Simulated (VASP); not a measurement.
# W (R-3m) in VASP: further runs

The runs below take W through single point, with PBEsol.

All numbers are computed with VASP 6.6.1; they aren't measurements. Logs are shortened: lines on timing, memory, paths and dates and some standing lists are left out, and cuts for length are marked.

### 1 The cell of the first run

It takes space group R-3m (No. 166, trigonal). Conventional cell: a = 3.015 Å, b = 3.015 Å, c = 5.841 Å, α = 90.00°, β = 90.00°, γ = 120.00°. W (site symmetry -3m) has 12 W at 2.61 to 3.02 Å within 3.4 Å.

### 2 Single point, PBEsol

File INCAR:

```
PREC     = Accurate       # precision mode
ENCUT    = 500            # plane-wave cutoff, eV
EDIFF    = 1E-6           # SCF threshold, eV
ISMEAR   = 0              # smearing method
SIGMA    = 0.1            # smearing width, eV
LREAL    = F              # projectors in reciprocal space
LASPH    = T              # aspherical terms in the spheres
NELM     = 120            # most SCF steps
ALGO     = Normal         # electronic algorithm
ISIF     = 2              # what is computed and relaxed
LWAVE    = F              # write WAVECAR
LCHARG   = F              # write CHGCAR
GGA      = PS             # functional
NBANDS   = 13             # bands
GGA_COMPAT= F
```

File KPOINTS:

```
Automatic mesh
0
Gamma
  9 9 9
```

File POSCAR:

```
W
1.0
    1.5076268835      0.8704287871      1.9468425268
   -1.5076268835      0.8704287871      1.9468425268
    0.0000000000     -1.7408575740      1.9468425268
W
1
Direct
    0.0000000000      0.0000000000      0.0000000000
```

Potentials or basis: VASP PAW PBE potentials, release 64 (W_sv).

On the command line:

```sh
$ cat potpaw_PBE.64/W_sv/POTCAR > POTCAR
$ mpirun -np 1 vasp_std > vasp.out
```

OUTCAR:

```text
PREC = Accurate
   ENCUT = 500
   EDIFF = 1E-6
   ISMEAR = 0
   LREAL = F
   LASPH = T
   NELM = 120
   ISIF = 2
   GGA = PS

 ion  position               nearest neighbor table
   1  0.000  0.000  0.000-

  LATTYP: Found a trigonal (rhomboedric) cell.
 ALAT       =     2.6116624815
 COS(alpha) =     0.3335253405

  Lattice vectors:

 A1 = (   1.5076268835,   0.8704287871,   1.9468425268)
 A2 = (  -1.5076268835,   0.8704287871,   1.9468425268)
 A3 = (   0.0000000000,  -1.7408575740,   1.9468425268)

Analysis of symmetry for initial positions (statically):
=====================================================================
 Subroutine PRICEL returns:
 Original cell was already a primitive cell.

 Routine SETGRP: Setting up the symmetry group for a
 trigonal (rhombohedral) supercell.

 Subroutine GETGRP returns: Found 12 space group operations
 (whereof 12 operations were pure point group operations)
 out of a pool of 12 trial point group operations.

The static configuration has the point symmetry D_3d.

Analysis of symmetry for dynamics (positions and initial velocities):
=====================================================================
 Subroutine PRICEL returns:
 Original cell was already a primitive cell.

 Routine SETGRP: Setting up the symmetry group for a
 trigonal (rhombohedral) supercell.

 Subroutine GETGRP returns: Found 12 space group operations
 (whereof 12 operations were pure point group operations)
 out of a pool of 12 trial point group operations.

The dynamic configuration has the point symmetry D_3d.

 Subroutine INISYM returns: Found 12 space group operations
 (whereof 12 operations are pure point group operations),
 and found     1 'primitive' translations

----------------------------------------------------------------------------------------

                                     Primitive cell

  volume of cell :      15.3288

  direct lattice vectors                    reciprocal lattice vectors
     1.507626883  0.870428787  1.946842527     0.331647044  0.191476510  0.171217409
    -1.507626883  0.870428787  1.946842527    -0.331647044  0.191476510  0.171217409
     0.000000000 -1.740857574  1.946842527     0.000000000 -0.382953021  0.171217409

  length of vectors
     2.611662482  2.611662482  2.611662481     0.419485896  0.419485896  0.419485896

  position of ions in fractional coordinates (direct lattice)
     0.000000000  0.000000000  0.000000000

  ion indices of the primitive-cell ions
   primitive index   ion index
                 1           1

----------------------------------------------------------------------------------------

 KPOINTS: Automatic mesh

Automatic generation of k-mesh.
 Grid dimensions read from file:
 generate k-points for:    9    9    9

 Generating k-lattice:

  Cartesian coordinates                     Fractional coordinates (reciprocal lattice)
     0.036849672  0.021275168  0.019024157     0.111111111  0.000000000  0.000000000
    -0.036849672  0.021275168  0.019024157     0.000000000  0.111111111  0.000000000
     0.000000000 -0.042550336  0.019024157     0.000000000  0.000000000  0.111111111

  Length of vectors
     0.046609544  0.046609544  0.046609544

  Shift w.r.t. Gamma in fractional coordinates (k-lattice)
     0.000000000  0.000000000  0.000000000

 Subroutine IBZKPT returns following result:
 ===========================================

 Found     85 irreducible k-points:

 Following reciprocal coordinates:
            Coordinates               Weight
  0.000000  0.000000  0.000000      1.000000
  0.111111  0.000000 -0.000000      6.000000
  0.222222  0.000000  0.000000      6.000000
  0.333333 -0.000000 -0.000000      6.000000
  0.444444  0.000000  0.000000      6.000000
  0.111111  0.111111 -0.000000      6.000000
[... 16 lines left out ...]
 -0.333333  0.333333  0.000000      6.000000
  0.444444  0.444444  0.000000      6.000000
 [... further k-points ...]
   k-points           NKPTS =     85   k-points in BZ     NKDIM =     85   number of bands    NBANDS=     13
   number of dos      NEDOS =    301   number of ions     NIONS =      1
   total plane-waves  NPLWV =   8000
   dimension x,y,z NGX =    20 NGY =   20 NGZ =   20
   dimension x,y,z NGXF=    40 NGYF=   40 NGZF=   40
   ions per type =               1
   NGX,Y,Z   is equivalent  to a cutoff of  12.73, 12.73, 12.73 a.u.
   NGXF,Y,Z  is equivalent  to a cutoff of  25.46, 25.46, 25.46 a.u.
 SYSTEM =  unknown system
   PREC   = accura    normal or accurate (medium, high low for compatibility)
   ISTART =      0    job   : 0-new  1-cont  2-samecut
   ICHARG =      2    charge: 1-file 2-atom 10-const
   ISPIN  =      1    spin polarized calculation?
   LNONCOLLINEAR =      F non collinear calculations
   LSORBIT =      F    spin-orbit coupling
   LASPH  =      T    aspherical Exc in radial PAW
   ENCUT  =  500.0 eV  36.75 Ry    6.06 a.u.   4.76  4.76  4.76*2*pi/ulx,y,z
   NELM   =    120;   NELMIN=  2; NELMDL= -5     # of ELM steps
   EDIFF  = 0.1E-05   stopping-criterion for ELM
   LREAL  =      F    real-space projection
   EDIFFG = 0.1E-04   stopping-criterion for IOM
   NSW    =      0    number of steps for IOM
   IBRION =     -1    ionic relax: 0-MD 1-quasi-New 2-CG
   NFREE  =      0    steps in history (QN), initial steepest desc. (CG)
   ISIF   =      2    stress and relaxation
   ISYM   =      2    0-nonsym 1-usesym 2-fastsym
   POTIM  = 0.5000    time-step for ionic-motion
   TEBEG  =    0.0;   TEEND  =   0.0 temperature during run
   PSTRESS=    0.0 pullay stress
   NELECT =      14.0000    total number of electrons
   NUPDOWN=      -1.0000    fix difference up-down
   EMIN   =  10.00;   EMAX   =-10.00  energy-range for DOS
   EFERMI =   0.00;   METHOD = LEGACY
   ISMEAR =     0;   SIGMA  =   0.10  broadening in eV -4-tet -1-fermi 0-gaus
   EFERMI_NEDOS =   21; number of points for ismear=-14 and -15
   IALGO  =     38    algorithm
   IMIX   =      4    mixing-type and parameters
     AMIX     =   0.40;   BMIX     =  1.00
     AMIX_MAG =   1.60;   BMIX_MAG =  1.00
  volume/ion in A,a.u.               =      15.33       103.44
  Fermi-wavevector in a.u.,A,eV,Ry     =   1.588356  3.001557 34.325784  2.522874
  Thomas-Fermi vector in A             =   2.687372
   LORBIT       =      0    0 simple, 1 ext, 2 COOP (PROOUT), +10 PAW based schemes
   GGA     = PS    functional components
   LHFCALC =     F    Hartree Fock is set to
   AEXX    =    0.0000 exact exchange contribution
   IVDW    =     0    specifies the selected vdW correction
   LEPSILON=     F    determine dielectric tensor
   LRPA    =     F    only Hartree local field effects (RPA)
 non-spin polarized calculation
 Gauss-broadening in eV      SIGMA  =   0.10
  energy-cutoff  :      500.00
  volume of cell :       15.33
 maximum number of plane-waves:       405
   NGX =  9   NGY =  9   NGZ =  9

 number of electron      13.9999999 magnetization

 Free energy of the ion-electron system (eV)
  ---------------------------------------------------
  ext. energy  EPLUGINS =         0.00000000
  ---------------------------------------------------
  free energy    TOTEN  =       -13.23580620 eV

  energy without entropy =      -13.23321956  energy(sigma->0) =      -13.23451288

 E-fermi :  11.6847     XC(G=0): -13.8993

 val. band max:       11.5940819494   @ k =  -0.3333   0.3333   0.3333
 cond. band min:      11.7012500595   @ k =  -0.3333   0.4444   0.3333
 fundamental gap:      0.1071681101
 Fermi energy:        11.6846868123

 k-point     1 :       0.0000    0.0000    0.0000
  band No.  band energies     occupation
      1     -62.2577      2.00000
      2     -25.8461      2.00000
      3     -25.8461      2.00000
      4     -25.4211      2.00000
      5       1.9864      2.00000
      6       8.6092      2.00000
      7       8.6092      2.00000
      8      13.9499      0.00000
      9      14.9361      0.00000
     10      14.9361      0.00000
     11      24.3489      0.00000
     12      28.4158      0.00000
     13      28.4158      0.00000

 k-point     2 :       0.1111    0.0000   -0.0000
  band No.  band energies     occupation
      1     -62.2412      2.00000
      2     -25.9973      2.00000
      3     -25.8443      2.00000
      4     -25.4828      2.00000
      5       2.5056      2.00000
      6       8.7083      2.00000
      7       8.7535      2.00000
      8      13.8720      0.00000
      9      14.5900      0.00000
     10      14.7769      0.00000
     11      25.3251      0.00000
     12      27.4425      0.00000
     13      29.6271      0.00000

 k-point     3 :       0.2222    0.0000    0.0000
  band No.  band energies     occupation
      1     -62.1992      2.00000
      2     -26.4448      2.00000
      3     -25.8396      2.00000
      4     -25.5524      2.00000
      5       3.7593      2.00000
      6       8.8515      2.00000
      7       9.0855      2.00000
      8      13.9404      0.00000
      9      14.1164      0.00000
     10      14.7345      0.00000
     11      25.3531      0.00000
     12      27.1857      0.00000
     13      32.7263      0.00000

 k-point     4 :       0.3333   -0.0000   -0.0000
  band No.  band energies     occupation
      1     -62.1512      2.00000
      2     -26.9613      2.00000
      3     -25.8340      2.00000
      4     -25.5906      2.00000
      5       4.8896      2.00000
      6       8.7816      2.00000
      7       9.8700      2.00000
      8      13.7391      0.00000
      9      14.2303      0.00000
     10      15.7251      0.00000
     11      23.3597      0.00000
     12      27.0528      0.00000
     13      30.9442      0.00000

 k-point     5 :       0.4444    0.0000    0.0000
  band No.  band energies     occupation
      1     -62.1196      2.00000
      2     -27.2881      2.00000
      3     -25.8303      2.00000
      4     -25.6092      2.00000
      5       5.2961      2.00000
      6       8.6111      2.00000
      7      11.1989      2.00000
      8      13.5270      0.00000
      9      14.6813      0.00000
     10      16.2197      0.00000
     11      22.8502      0.00000
     12      25.6512      0.00000
     13      28.7058      0.00000
[... 257 lines left out ...]
 k-point    22 :      -0.4444    0.3333   -0.0000
  band No.  band energies     occupation
      1     -62.0361      2.00000
      2     -27.1501      2.00000
      3     -26.6526      2.00000
      4     -25.7676      2.00000
      5       6.4597      2.00000
      6       6.9237      2.00000
      7      11.8856      0.00449
      8      14.8904      0.00000
      9      15.7557      0.00000
     10      18.7364      0.00000
     11      21.6633      0.00000
     12      26.4714      0.00000
     13      29.9313      0.00000

 k-point    23 :      -0.3333    0.3333    0.0000
  band No.  band energies     occupation
      1     -62.0576      2.00000
      2     -26.8964      2.00000
      3     -26.7611      2.00000
      4     -25.7447      2.00000
      5       7.0203      2.00000
      6       7.5629      2.00000
      7      10.9441      2.00000
      8      14.3576      0.00000
      9      14.9557      0.00000
     10      17.3528      0.00000
     11      23.7809      0.00000
     12      25.1629      0.00000
     13      32.3335      0.00000

 k-point    24 :       0.4444    0.4444    0.0000
  band No.  band energies     occupation
      1     -62.0160      2.00000
      2     -27.2746      2.00000
      3     -26.6454      2.00000
      4     -25.7920      2.00000
      5       5.3315      2.00000
      6       6.5061      2.00000
      7      14.3743      0.00000
      8      15.5516      0.00000
      9      16.3601      0.00000
     10      18.0605      0.00000
     11      22.4552      0.00000
     12      25.6830      0.00000
     13      28.4571      0.00000

 [... further k-points ...]
[... 5 lines left out ...]
  --------------------------------------------------------------------------------------
  -------------------------------------------------------------------------------------
  Total        1.1854716      1.1854716      3.4779957      0.0000000      0.0000000      0.0000000
  in kB      123.9060576    123.9060576    363.5217714      0.0000000      0.0000000      0.0000000
  external PRESSURE =     203.7779622 kB  Pullay stress =       0.0000000 kB

 VOLUME and BASIS-vectors are now :
 -----------------------------------------------------------------------------
  energy-cutoff  :      500.00
  volume of cell :       15.33
      direct lattice vectors                 reciprocal lattice vectors
     1.507626883  0.870428787  1.946842527     0.331647044  0.191476510  0.171217409
    -1.507626883  0.870428787  1.946842527    -0.331647044  0.191476510  0.171217409
     0.000000000 -1.740857574  1.946842527     0.000000000 -0.382953021  0.171217409

 POSITION                                       TOTAL-FORCE (eV/Angst)
 -----------------------------------------------------------------------------------
      0.00000      0.00000      0.00000         0.000000     -0.000000     -0.000000
 -----------------------------------------------------------------------------------
    total drift:                                0.000000      0.000000      0.000000

  FREE ENERGIE OF THE ION-ELECTRON SYSTEM (eV)
  ---------------------------------------------------
  free  energy   TOTEN  =       -13.2358062019 eV

  energy  without entropy=      -13.2332195627  energy(sigma->0) =      -13.23451288
```

Run time: 13 s. Hardware: 1 thread of Intel Xeon 8259CL, shared host; peak memory 0.14 GiB.

Results:

| Quantity | Value |
| --- | --- |
| Free energy | -13.2358 eV |
| Pressure | 20.4 GPa |
| Band gap on the k mesh | zero (band 7 reaches 14.37 eV, above the bottom of band 8 at 10.68 eV) |

Caveat: the PAW data sets were made with another functional, which shifts forces and pressure a little; spin-orbit coupling is left out, which moves the levels of the heavy elements.

[end of part 1 of 2]
